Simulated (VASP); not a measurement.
# AlAs (F-43m) in VASP: single point with r2SCAN

Aim: the single point of AlAs with r2SCAN.

All numbers are computed with VASP 6.6.1; they aren't measurements. Logs are shortened: lines on timing, memory, paths and dates and some standing lists are left out, and cuts for length are marked.

## 1. The cell of the first run

The structure is cubic, space group F-43m (No. 216). Conventional cell: a = 5.674 Å, b = 5.674 Å, c = 5.674 Å, α = 90.00°, β = 90.00°, γ = 90.00°. Within 3.2 Å of Al (site symmetry -43m) lie 4 As at 2.46 Å. As (site symmetry -43m) has 4 Al at 2.46 Å within 3.2 Å.

## 2. Single point, r2SCAN

POSCAR

```
AlAs
1.0
   11.3481970000      0.0000000000      0.0000000000
    0.0000000000     11.3481970000      0.0000000000
    0.0000000000      0.0000000000     11.3481970000
Al As
32 32
Direct
    0.0000000000      0.0000000000      0.0000000000
    0.0000000000      0.0000000000      0.5000000000
    0.0000000000      0.5000000000      0.0000000000
    0.0000000000      0.5000000000      0.5000000000
    0.5000000000      0.0000000000      0.0000000000
    0.5000000000      0.0000000000      0.5000000000
    0.5000000000      0.5000000000      0.0000000000
    0.5000000000      0.5000000000      0.5000000000
    0.2500000000      0.2500000000      0.0000000000
    0.2500000000      0.2500000000      0.5000000000
    0.2500000000      0.7500000000      0.0000000000
    0.2500000000      0.7500000000      0.5000000000
    0.7500000000      0.2500000000      0.0000000000
    0.7500000000      0.2500000000      0.5000000000
    0.7500000000      0.7500000000      0.0000000000
    0.7500000000      0.7500000000      0.5000000000
    0.2500000000      0.0000000000      0.2500000000
    0.2500000000      0.0000000000      0.7500000000
    0.2500000000      0.5000000000      0.2500000000
    0.2500000000      0.5000000000      0.7500000000
    0.7500000000      0.0000000000      0.2500000000
    0.7500000000      0.0000000000      0.7500000000
    0.7500000000      0.5000000000      0.2500000000
    0.7500000000      0.5000000000      0.7500000000
    0.0000000000      0.2500000000      0.2500000000
    0.0000000000      0.2500000000      0.7500000000
    0.0000000000      0.7500000000      0.2500000000
    0.0000000000      0.7500000000      0.7500000000
    0.5000000000      0.2500000000      0.2500000000
    0.5000000000      0.2500000000      0.7500000000
    0.5000000000      0.7500000000      0.2500000000
    0.5000000000      0.7500000000      0.7500000000
    0.1250000000      0.1250000000      0.1250000000
    0.1250000000      0.1250000000      0.6250000000
    0.1250000000      0.6250000000      0.1250000000
    0.1250000000      0.6250000000      0.6250000000
    0.6250000000      0.1250000000      0.1250000000
    0.6250000000      0.1250000000      0.6250000000
    0.6250000000      0.6250000000      0.1250000000
    0.6250000000      0.6250000000      0.6250000000
    0.3750000000      0.3750000000      0.1250000000
    0.3750000000      0.3750000000      0.6250000000
    0.3750000000      0.8750000000      0.1250000000
    0.3750000000      0.8750000000      0.6250000000
    0.8750000000      0.3750000000      0.1250000000
    0.8750000000      0.3750000000      0.6250000000
    0.8750000000      0.8750000000      0.1250000000
    0.8750000000      0.8750000000      0.6250000000
    0.3750000000      0.1250000000      0.3750000000
    0.3750000000      0.1250000000      0.8750000000
    0.3750000000      0.6250000000      0.3750000000
    0.3750000000      0.6250000000      0.8750000000
    0.8750000000      0.1250000000      0.3750000000
    0.8750000000      0.1250000000      0.8750000000
    0.8750000000      0.6250000000      0.3750000000
    0.8750000000      0.6250000000      0.8750000000
    0.1250000000      0.3750000000      0.3750000000
    0.1250000000      0.3750000000      0.8750000000
    0.1250000000      0.8750000000      0.3750000000
    0.1250000000      0.8750000000      0.8750000000
    0.6250000000      0.3750000000      0.3750000000
    0.6250000000      0.3750000000      0.8750000000
    0.6250000000      0.8750000000      0.3750000000
    0.6250000000      0.8750000000      0.8750000000
```

INCAR.step1

```
SYSTEM = AlAs
PREC     = Accurate       ! precision mode
ENCUT    = 550            ! plane-wave cutoff, eV
ISMEAR   = -1             ! smearing method
SIGMA    = 0.05           ! smearing width, eV
LREAL    = Auto         
LASPH    = .True.         ! aspherical terms in the spheres
NELM     = 120            ! most SCF steps
NBANDS   = 166            ! bands
ISYM     = 0            
GGA      = PE             ! functional
ALGO     = Normal         ! electronic algorithm
EDIFF    = 1E-5           ! SCF threshold, eV
LWAVE    = .True.         ! write WAVECAR
LCHARG   = .False.        ! write CHGCAR
GGA_COMPAT= .False.
```

INCAR.step2

```
SYSTEM = AlAs
PREC     = Accurate       ! precision mode
ENCUT    = 550            ! plane-wave cutoff, eV
EDIFF    = 1E-6           ! SCF threshold, eV
ISMEAR   = -1             ! smearing method
SIGMA    = 0.05           ! smearing width, eV
LREAL    = Auto         
LASPH    = .True.         ! aspherical terms in the spheres
NELM     = 120            ! most SCF steps
ALGO     = Normal         ! electronic algorithm
ISIF     = 2              ! what is computed and relaxed
LWAVE    = .False.        ! write WAVECAR
LCHARG   = .False.        ! write CHGCAR
METAGGA  = R2SCAN         ! meta-GGA
LMIXTAU  = .True.       
NBANDS   = 166            ! bands
ISYM     = 0            
ISTART   = 1            
GGA_COMPAT= .False.
```

KPOINTS

```
Automatic mesh
0
Gamma
  1 1 1
  0.25 0.25 0.25
```

Potentials or basis: VASP PAW PBE potentials, release 64 (Al, As).

Started as:

```bash
> cat potpaw_PBE.64/Al/POTCAR potpaw_PBE.64/As/POTCAR > POTCAR
> cp INCAR.step1 INCAR
> mpirun -np 1 vasp_std > vasp.out
> cp INCAR.step2 INCAR
> mpirun -np 1 vasp_std > vasp.out
```

OUTCAR:

```text
SYSTEM = AlAs
   PREC = Accurate
   ENCUT = 550
   EDIFF = 1E-6
   ISMEAR = -1
   LREAL = Auto
   LASPH = .True.
   NELM = 120
   ISIF = 2
   METAGGA = R2SCAN
   ISYM = 0
   ISTART = 1

 ion  position               nearest neighbor table
   1  0.000  0.000  0.000-  33 2.46  47 2.46  54 2.46  60 2.46
   2  0.000  0.000  0.500-  34 2.46  48 2.46  53 2.46  59 2.46
   3  0.000  0.500  0.000-  35 2.46  45 2.46  56 2.46  58 2.46
   4  0.000  0.500  0.500-  36 2.46  46 2.46  55 2.46  57 2.46
   5  0.500  0.000  0.000-  37 2.46  43 2.46  50 2.46  64 2.46
   6  0.500  0.000  0.500-  38 2.46  44 2.46  49 2.46  63 2.46
[... 56 lines left out ...]
  63  0.625  0.875  0.375-   6 2.46  16 2.46  21 2.46  31 2.46
  64  0.625  0.875  0.875-   5 2.46  15 2.46  22 2.46  32 2.46

IMPORTANT INFORMATION: All symmetrisations will be switched off!
NOSYMM: (Re-)initialisation of all symmetry stuff for point group C_1.

----------------------------------------------------------------------------------------

                                     Primitive cell

  volume of cell :    1461.4387

  direct lattice vectors                    reciprocal lattice vectors
    11.348197000  0.000000000  0.000000000     0.088119725  0.000000000  0.000000000
     0.000000000 11.348197000  0.000000000     0.000000000  0.088119725  0.000000000
     0.000000000  0.000000000 11.348197000     0.000000000  0.000000000  0.088119725

  length of vectors
    11.348197000 11.348197000 11.348197000     0.088119725  0.088119725  0.088119725

  position of ions in fractional coordinates (direct lattice)
     0.000000000  0.000000000  0.000000000
     0.000000000  0.000000000  0.500000000
     0.000000000  0.500000000  0.000000000
     0.000000000  0.500000000  0.500000000
     0.500000000  0.000000000  0.000000000
     0.500000000  0.000000000  0.500000000
[... 56 lines left out ...]
     0.625000000  0.875000000  0.375000000
     0.625000000  0.875000000  0.875000000

  ion indices of the primitive-cell ions
   primitive index   ion index
                 1           1
                 2           2
                 3           3
                 4           4
                 5           5
                 6           6
[... 56 lines left out ...]
                63          63
                64          64

----------------------------------------------------------------------------------------

 KPOINTS: Automatic mesh
[... 49 lines left out ...]
   EDIFFG = 0.1E-04   stopping-criterion for IOM
   NSW    =      0    number of steps for IOM
   IBRION =     -1    ionic relax: 0-MD 1-quasi-New 2-CG
   NFREE  =      0    steps in history (QN), initial steepest desc. (CG)
   ISIF   =      2    stress and relaxation
   ISYM   =      0    0-nonsym 1-usesym 2-fastsym
   POTIM  = 0.5000    time-step for ionic-motion
   TEBEG  =    0.0;   TEEND  =   0.0 temperature during run
   PSTRESS=    0.0 pullay stress
   NELECT =     256.0000    total number of electrons
   NUPDOWN=      -1.0000    fix difference up-down
   EMIN   =  10.00;   EMAX   =-10.00  energy-range for DOS
   EFERMI =   0.00;   METHOD = LEGACY
   ISMEAR =    -1;   SIGMA  =   0.05  broadening in eV -4-tet -1-fermi 0-gaus
   EFERMI_NEDOS =   21; number of points for ismear=-14 and -15
   IALGO  =     38    algorithm
   IMIX   =      4    mixing-type and parameters
     AMIX     =   0.40;   BMIX     =  1.00
     AMIX_MAG =   1.60;   BMIX_MAG =  1.00
  volume/ion in A,a.u.               =      22.83       154.10
  Fermi-wavevector in a.u.,A,eV,Ry     =   0.915998  1.730986 11.416005  0.839053
  Thomas-Fermi vector in A             =   2.040804
   LORBIT       =      0    0 simple, 1 ext, 2 COOP (PROOUT), +10 PAW based schemes
   METAGGA = R2SCAN    functional components
   LHFCALC =     F    Hartree Fock is set to
   AEXX    =    0.0000 exact exchange contribution
   IVDW    =     0    specifies the selected vdW correction
   LEPSILON=     F    determine dielectric tensor
   LRPA    =     F    only Hartree local field effects (RPA)
 non-spin polarized calculation
  energy-cutoff  :      550.00
  volume of cell :     1461.44
 maximum number of plane-waves:     42841
 NGX is ok and might be reduce to    90

 number of electron     255.9999975 magnetization

 Free energy of the ion-electron system (eV)
  ---------------------------------------------------
  ext. energy  EPLUGINS =         0.00000000
  ---------------------------------------------------
  free energy    TOTEN  =      -726.26042069 eV

  energy without entropy =     -726.26042069  energy(sigma->0) =     -726.26042069

 E-fermi :   4.6409     XC(G=0):  -9.4213

 val. band max:        3.4427991281   @ k =   0.2500  -0.2500   0.2500
 cond. band min:       5.8633724725   @ k =   0.2500   0.2500   0.2500
 fundamental gap:      2.4205733444
 Fermi energy:         4.6408684529

 k-point     1 :       0.2500    0.2500    0.2500
  band No.  band energies     occupation
      1      -8.5153      2.00000
      2      -8.1129      2.00000
      3      -8.1129      2.00000
      4      -8.1129      2.00000
      5      -7.7655      2.00000
      6      -7.7655      2.00000
[... 561 lines left out ...]
    139       6.9280      0.00000
    140       6.9784      0.00000
 [bands above 140 left out]

------------------------ aborting loop because EDIFF is reached ----------------------------------------

  FORCE on cell =-STRESS in cart. coord.  units (eV):
  Direction    XX          YY          ZZ          XY          YZ          ZX
  --------------------------------------------------------------------------------------
  -------------------------------------------------------------------------------------
  Total        0.9992655      0.9992654      0.9992657     -0.0000002      0.0000002      0.0000001
  in kB        1.0954962      1.0954961      1.0954964     -0.0000002      0.0000002      0.0000001
  external PRESSURE =       1.0954962 kB  Pullay stress =       0.0000000 kB

 VOLUME and BASIS-vectors are now :
 -----------------------------------------------------------------------------
  energy-cutoff  :      550.00
  volume of cell :     1461.44
      direct lattice vectors                 reciprocal lattice vectors
    11.348197000  0.000000000  0.000000000     0.088119725  0.000000000  0.000000000
     0.000000000 11.348197000  0.000000000     0.000000000  0.088119725  0.000000000
     0.000000000  0.000000000 11.348197000     0.000000000  0.000000000  0.088119725

 POSITION                                       TOTAL-FORCE (eV/Angst)
 -----------------------------------------------------------------------------------
      0.00000      0.00000      0.00000        -0.000000     -0.000000      0.000000
      0.00000      0.00000      5.67410        -0.000000     -0.000000      0.000000
      0.00000      5.67410      0.00000        -0.000000     -0.000000      0.000000
      0.00000      5.67410      5.67410        -0.000000     -0.000000      0.000000
      5.67410      0.00000      0.00000        -0.000000     -0.000000      0.000000
      5.67410      0.00000      5.67410        -0.000000     -0.000000      0.000000
[... 56 lines left out ...]
      7.09262      9.92967      4.25557         0.001640     -0.001640     -0.001640
      7.09262      9.92967      9.92967         0.001640     -0.001640     -0.001640
 -----------------------------------------------------------------------------------
    total drift:                                0.000000      0.000000      0.000000

  FREE ENERGIE OF THE ION-ELECTRON SYSTEM (eV)
  ---------------------------------------------------
  free  energy   TOTEN  =      -726.2604206924 eV

  energy  without entropy=     -726.2604206920  energy(sigma->0) =     -726.26042069
```

It took 66 min on 1 thread of Intel Xeon 6975P-C (Granite Rapids), shared host; peak memory 1.8 GiB.

What came out:

| Item | Value |
| --- | --- |
| Free energy | -726.2604 eV |
| Pressure | 0.1 GPa |
| Band gap on the k mesh | 2.42 eV |

Caveat: the PAW data sets were made with another functional, which shifts forces and pressure a little; a shifted mesh leaves out Γ, where band edges can lie. A k mesh can miss the band edges.
